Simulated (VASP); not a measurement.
# NdS5 (P-43m) in VASP: single point with PBE

Aim: the single point of NdS5 with PBE.

All numbers are computed with VASP 6.6.1; they aren't measurements. Logs are shortened: lines on timing, memory, paths and dates and some standing lists are left out, and cuts for length are marked.

## (1) The cell of the first run

Symmetry: P-43m, No. 215, cubic system. The conventional cell has a = 5.498 Å, b = 5.498 Å, c = 5.498 Å, α = 90.00°, β = 90.00°, γ = 90.00°. Within 3.0 Å of Nd (site symmetry -43m) lie 4 S at 2.28 Å. Within 3.0 Å of S (site symmetry 3m) lie 1 Nd at 2.28 Å and 1 S at 2.49 Å. S (site symmetry -43m) has 4 S at 2.49 Å within 3.3 Å.

## (2) Single point, PBE

Contents of INCAR:

```
SYSTEM = NdS5
PREC     = Accurate       ! precision mode
ENCUT    = 520            ! plane-wave cutoff, eV
EDIFF    = 1E-6           ! SCF threshold, eV
ISMEAR   = 0              ! smearing method
SIGMA    = 0.1            ! smearing width, eV
LREAL    = .False.        ! projectors in reciprocal space
LASPH    = .True.         ! aspherical terms in the spheres
NELM     = 100            ! most SCF steps
ALGO     = Normal         ! electronic algorithm
ISIF     = 2              ! what is computed and relaxed
LWAVE    = .False.        ! write WAVECAR
LCHARG   = .False.        ! write CHGCAR
GGA      = PE             ! functional
NBANDS   = 31             ! bands
```

Contents of KPOINTS:

```
regular mesh
0
Gamma
  4 4 4
  0 0 0
```

Contents of POSCAR:

```
NdS5
1.0
    5.4977344200      0.0000000000      0.0000000000
    0.0000000000      5.4977344200      0.0000000000
    0.0000000000      0.0000000000      5.4977344200
Nd S
1 5
Direct
    0.5000000000      0.5000000000      0.5000000000
    0.2610159800      0.2610159800      0.2610159800
    0.7389840200      0.7389840200      0.2610159800
    0.7389840200      0.2610159800      0.7389840200
    0.2610159800      0.7389840200      0.7389840200
    0.0000000000      0.0000000000      0.0000000000
```

Potentials or basis: VASP PAW PBE potentials, release 64 (Nd, S).

Started as:

```sh
> cat potpaw_PBE.64/Nd/POTCAR potpaw_PBE.64/S/POTCAR > POTCAR
> mpirun -np 1 vasp_std > vasp.out
```

OUTCAR:

```text
SYSTEM = NdS5
   PREC = Accurate
   ENCUT = 520
   EDIFF = 1E-6
   ISMEAR = 0
   LREAL = .False.
   LASPH = .True.
   NELM = 100
   ISIF = 2
   GGA = PE

 ion  position               nearest neighbor table
   1  0.500  0.500  0.500-   2 2.28   3 2.28   4 2.28   5 2.28
   2  0.261  0.261  0.261-   1 2.28   6 2.49
   3  0.739  0.739  0.261-   1 2.28   6 2.49
   4  0.739  0.261  0.739-   1 2.28   6 2.49
   5  0.261  0.739  0.739-   1 2.28   6 2.49
   6  0.000  0.000  0.000-   2 2.49   3 2.49   4 2.49   5 2.49

  LATTYP: Found a simple cubic cell.
 ALAT       =     5.4977344200

  Lattice vectors:

 A1 = (   5.4977344200,   0.0000000000,   0.0000000000)
 A2 = (   0.0000000000,   5.4977344200,   0.0000000000)
 A3 = (   0.0000000000,   0.0000000000,   5.4977344200)

Analysis of symmetry for initial positions (statically):
=====================================================================
 Subroutine PRICEL returns:
 Original cell was already a primitive cell.

 Routine SETGRP: Setting up the symmetry group for a
 simple cubic supercell.

 Subroutine GETGRP returns: Found 24 space group operations
 (whereof 24 operations were pure point group operations)
 out of a pool of 48 trial point group operations.

The static configuration has the point symmetry T_d .

Analysis of symmetry for dynamics (positions and initial velocities):
=====================================================================
 Subroutine PRICEL returns:
 Original cell was already a primitive cell.

 Routine SETGRP: Setting up the symmetry group for a
 simple cubic supercell.

 Subroutine GETGRP returns: Found 24 space group operations
 (whereof 24 operations were pure point group operations)
 out of a pool of 48 trial point group operations.

The dynamic configuration has the point symmetry T_d .

 Subroutine INISYM returns: Found 24 space group operations
 (whereof 24 operations are pure point group operations),
 and found     1 'primitive' translations

----------------------------------------------------------------------------------------

                                     Primitive cell

  volume of cell :     166.1695

  direct lattice vectors                    reciprocal lattice vectors
     5.497734420  0.000000000  0.000000000     0.181893108  0.000000000  0.000000000
     0.000000000  5.497734420  0.000000000     0.000000000  0.181893108  0.000000000
     0.000000000  0.000000000  5.497734420     0.000000000  0.000000000  0.181893108

  length of vectors
     5.497734420  5.497734420  5.497734420     0.181893108  0.181893108  0.181893108

  position of ions in fractional coordinates (direct lattice)
     0.500000000  0.500000000  0.500000000
     0.261015980  0.261015980  0.261015980
     0.738984020  0.738984020  0.261015980
     0.738984020  0.261015980  0.738984020
     0.261015980  0.738984020  0.738984020
     0.000000000  0.000000000  0.000000000

  ion indices of the primitive-cell ions
   primitive index   ion index
                 1           1
                 2           2
                 3           3
                 4           4
                 5           5
                 6           6

----------------------------------------------------------------------------------------

 KPOINTS: regular mesh

Automatic generation of k-mesh.
 Grid dimensions read from file:
 generate k-points for:    4    4    4

 Generating k-lattice:

  Cartesian coordinates                     Fractional coordinates (reciprocal lattice)
     0.045473277  0.000000000  0.000000000     0.250000000  0.000000000  0.000000000
     0.000000000  0.045473277  0.000000000     0.000000000  0.250000000  0.000000000
     0.000000000  0.000000000  0.045473277     0.000000000  0.000000000  0.250000000

  Length of vectors
     0.045473277  0.045473277  0.045473277

  Shift w.r.t. Gamma in fractional coordinates (k-lattice)
     0.000000000  0.000000000  0.000000000

 Subroutine IBZKPT returns following result:
 ===========================================

 Found     10 irreducible k-points:

 Following reciprocal coordinates:
            Coordinates               Weight
  0.000000  0.000000  0.000000      1.000000
  0.250000  0.000000  0.000000      6.000000
  0.500000  0.000000  0.000000      3.000000
  0.250000  0.250000  0.000000     12.000000
  0.500000  0.250000  0.000000     12.000000
  0.500000  0.500000  0.000000      3.000000
  0.250000  0.250000  0.250000      8.000000
  0.500000  0.250000  0.250000     12.000000
  0.500000  0.500000  0.250000      6.000000
  0.500000  0.500000  0.500000      1.000000
   k-points           NKPTS =     10   k-points in BZ     NKDIM =     10   number of bands    NBANDS=     31
   number of dos      NEDOS =    301   number of ions     NIONS =      6
   total plane-waves  NPLWV =  74088
   dimension x,y,z NGX =    42 NGY =   42 NGZ =   42
   dimension x,y,z NGXF=    84 NGYF=   84 NGZF=   84
   ions per type =               1   5
   NGX,Y,Z   is equivalent  to a cutoff of  12.70, 12.70, 12.70 a.u.
   NGXF,Y,Z  is equivalent  to a cutoff of  25.40, 25.40, 25.40 a.u.
 SYSTEM =  NdS5
   PREC   = accura    normal or accurate (medium, high low for compatibility)
   ISTART =      0    job   : 0-new  1-cont  2-samecut
   ICHARG =      2    charge: 1-file 2-atom 10-const
   ISPIN  =      1    spin polarized calculation?
   LNONCOLLINEAR =      F non collinear calculations
   LSORBIT =      F    spin-orbit coupling
   LASPH  =      T    aspherical Exc in radial PAW
   ENCUT  =  520.0 eV  38.22 Ry    6.18 a.u.  10.22 10.22 10.22*2*pi/ulx,y,z
   NELM   =    100;   NELMIN=  2; NELMDL= -5     # of ELM steps
   EDIFF  = 0.1E-05   stopping-criterion for ELM
   LREAL  =      F    real-space projection
   EDIFFG = 0.1E-04   stopping-criterion for IOM
   NSW    =      0    number of steps for IOM
   IBRION =     -1    ionic relax: 0-MD 1-quasi-New 2-CG
   NFREE  =      0    steps in history (QN), initial steepest desc. (CG)
   ISIF   =      2    stress and relaxation
   ISYM   =      2    0-nonsym 1-usesym 2-fastsym
   POTIM  = 0.5000    time-step for ionic-motion
   TEBEG  =    0.0;   TEEND  =   0.0 temperature during run
   PSTRESS=    0.0 pullay stress
   NELECT =      44.0000    total number of electrons
   NUPDOWN=      -1.0000    fix difference up-down
   EMIN   =  10.00;   EMAX   =-10.00  energy-range for DOS
   EFERMI =   0.00;   METHOD = LEGACY
   ISMEAR =     0;   SIGMA  =   0.10  broadening in eV -4-tet -1-fermi 0-gaus
   EFERMI_NEDOS =   21; number of points for ismear=-14 and -15
   IALGO  =     38    algorithm
   IMIX   =      4    mixing-type and parameters
     AMIX     =   0.40;   BMIX     =  1.00
     AMIX_MAG =   1.60;   BMIX_MAG =  1.00
  volume/ion in A,a.u.               =      27.69       186.89
  Fermi-wavevector in a.u.,A,eV,Ry     =   1.051256  1.986586 15.036341  1.105140
  Thomas-Fermi vector in A             =   2.186292
   LORBIT       =      0    0 simple, 1 ext, 2 COOP (PROOUT), +10 PAW based schemes
   GGA     = PE    functional components
   LHFCALC =     F    Hartree Fock is set to
   AEXX    =    0.0000 exact exchange contribution
   IVDW    =     0    specifies the selected vdW correction
   LEPSILON=     F    determine dielectric tensor
   LRPA    =     F    only Hartree local field effects (RPA)
 non-spin polarized calculation
 Gauss-broadening in eV      SIGMA  =   0.10
  energy-cutoff  :      520.00
  volume of cell :      166.17
 maximum number of plane-waves:      4492
 NGX is ok and might be reduce to    42
   NGX = 21   NGY = 21   NGZ = 21

 number of electron      44.0000014 magnetization

 Free energy of the ion-electron system (eV)
  ---------------------------------------------------
  ext. energy  EPLUGINS =         0.00000000
  ---------------------------------------------------
  free energy    TOTEN  =       -24.03044109 eV

  energy without entropy =      -23.95866614  energy(sigma->0) =      -23.99455362

 E-fermi :   2.0960     XC(G=0):  -8.4385

 val. band max:        2.0669433261   @ k =   0.5000   0.2500   0.2500
 cond. band min:       2.1037334592   @ k =   0.5000   0.2500   0.0000
 fundamental gap:      0.0367901331
 Fermi energy:         2.0960434706

 k-point     1 :       0.0000    0.0000    0.0000
  band No.  band energies     occupation
      1     -34.3359      2.00000
      2     -16.4256      2.00000
      3     -16.4256      2.00000
      4     -16.4256      2.00000
      5     -12.2512      2.00000
      6      -9.0597      2.00000
[... 23 lines left out ...]
     30       3.7471      0.00000
     31       3.7471      0.00000

 k-point     2 :       0.2500    0.0000    0.0000
  band No.  band energies     occupation
      1     -34.3358      2.00000
      2     -16.4392      2.00000
      3     -16.4242      2.00000
      4     -16.4242      2.00000
      5     -12.1575      2.00000
      6      -9.6147      2.00000
[... 23 lines left out ...]
     30       3.4776      0.00000
     31       3.4776      0.00000

 k-point     3 :       0.5000    0.0000    0.0000
  band No.  band energies     occupation
      1     -34.3357      2.00000
      2     -16.4526      2.00000
      3     -16.4227      2.00000
      4     -16.4227      2.00000
      5     -12.0514      2.00000
      6      -9.9277      2.00000
[... 23 lines left out ...]
     30       3.2853      0.00000
     31       3.2853      0.00000

 k-point     4 :       0.2500    0.2500    0.0000
  band No.  band energies     occupation
      1     -34.3357      2.00000
      2     -16.4381      2.00000
      3     -16.4342      2.00000
      4     -16.4236      2.00000
      5     -12.1020      2.00000
      6      -9.7210      2.00000
[... 159 lines left out ...]
     30       3.2846      0.00000
     31       3.4602      0.00000

 k-point     9 :       0.5000    0.5000    0.2500
  band No.  band energies     occupation
      1     -34.3355      2.00000
      2     -16.4411      2.00000
      3     -16.4411      2.00000
      4     -16.4320      2.00000
      5     -12.0634      2.00000
      6      -9.5235      2.00000
[... 23 lines left out ...]
     30       3.2843      0.00000
     31       3.4002      0.00000

 k-point    10 :       0.5000    0.5000    0.5000
  band No.  band energies     occupation
      1     -34.3354      2.00000
      2     -16.4392      2.00000
      3     -16.4392      2.00000
      4     -16.4392      2.00000
      5     -12.0900      2.00000
      6      -9.2287      2.00000
[... 23 lines left out ...]
     30       3.4743      0.00000
     31       3.4743      0.00000

------------------------ aborting loop because EDIFF is reached ----------------------------------------

  FORCE on cell =-STRESS in cart. coord.  units (eV):
  Direction    XX          YY          ZZ          XY          YZ          ZX
  --------------------------------------------------------------------------------------
  -------------------------------------------------------------------------------------
  Total        5.2849203      5.2849203      5.2849203      0.0000000     -0.0000000      0.0000000
  in kB       50.9562844     50.9562844     50.9562844      0.0000000     -0.0000000      0.0000000
  external PRESSURE =      50.9562844 kB  Pullay stress =       0.0000000 kB

 VOLUME and BASIS-vectors are now :
 -----------------------------------------------------------------------------
  energy-cutoff  :      520.00
  volume of cell :      166.17
      direct lattice vectors                 reciprocal lattice vectors
     5.497734420  0.000000000  0.000000000     0.181893108  0.000000000  0.000000000
     0.000000000  5.497734420  0.000000000     0.000000000  0.181893108  0.000000000
     0.000000000  0.000000000  5.497734420     0.000000000  0.000000000  0.181893108

 POSITION                                       TOTAL-FORCE (eV/Angst)
 -----------------------------------------------------------------------------------
      2.74887      2.74887      2.74887         0.000000      0.000000     -0.000000
      1.43500      1.43500      1.43500        -1.795664     -1.795664     -1.795664
      4.06274      4.06274      1.43500         1.795664      1.795664     -1.795664
      4.06274      1.43500      4.06274         1.795664     -1.795664      1.795664
      1.43500      4.06274      4.06274        -1.795664      1.795664      1.795664
      0.00000      0.00000      0.00000         0.000000     -0.000000     -0.000000
 -----------------------------------------------------------------------------------
    total drift:                               -0.000000     -0.000000     -0.000000

  FREE ENERGIE OF THE ION-ELECTRON SYSTEM (eV)
  ---------------------------------------------------
  free  energy   TOTEN  =       -24.0304410874 eV

  energy  without entropy=      -23.9586661447  energy(sigma->0) =      -23.99455362
```

It took 69 s on 1 thread of Intel Xeon Platinum 8259CL at 2.50GHz (Skylake/Cascade Lake), shared host; peak memory 0.27 GiB.

What came out:

* Free energy: -24.0304 eV
* Pressure: 5.1 GPa
* Largest force: 3.110 eV/Å
* Band gap on the k mesh: zero (band 22 reaches 2.37 eV, above the bottom of band 23 at 2.04 eV)

Forces in eV/Å, atoms in the order of the input:
```
Nd   0.000  0.000  0.000
S   -1.796 -1.796 -1.796
S    1.796  1.796 -1.796
S    1.796 -1.796  1.796
S   -1.796  1.796  1.796
S    0.000  0.000  0.000
```

Levels at points of the mesh, in eV from the Fermi level:
| k point | band 19 | band 20 | band 21 | band 22 | band 23 | band 24 |
| --- | --- | --- | --- | --- | --- | --- |
| (0.00, 0.00, 0.00) | -1.54 | -1.54 | -1.46 | 0.28 | 0.28 | 0.28 |
| (0.50, 0.00, 0.00) | -0.82 | -0.82 | -0.53 | -0.15 | 0.07 | 0.07 |
| (0.50, 0.50, 0.00) | -1.65 | -1.16 | -0.81 | -0.12 | -0.05 | -0.05 |
| (0.50, 0.50, 0.50) | -1.16 | -1.16 | -1.16 | 0.16 | 0.16 | 0.16 |

Caveat: spin-orbit coupling is left out, which moves the levels of the heavy elements; the run has no spin polarisation; without U or exact exchange the f levels are misplaced, which can close gaps and shift moments and volumes; forces of over 1 eV/Å act on the atoms, so gaps and moduli don't describe the material at rest. With open d or f shells a metallic result of PBE can be an artefact of self-interaction; +U or a hybrid may open a gap.
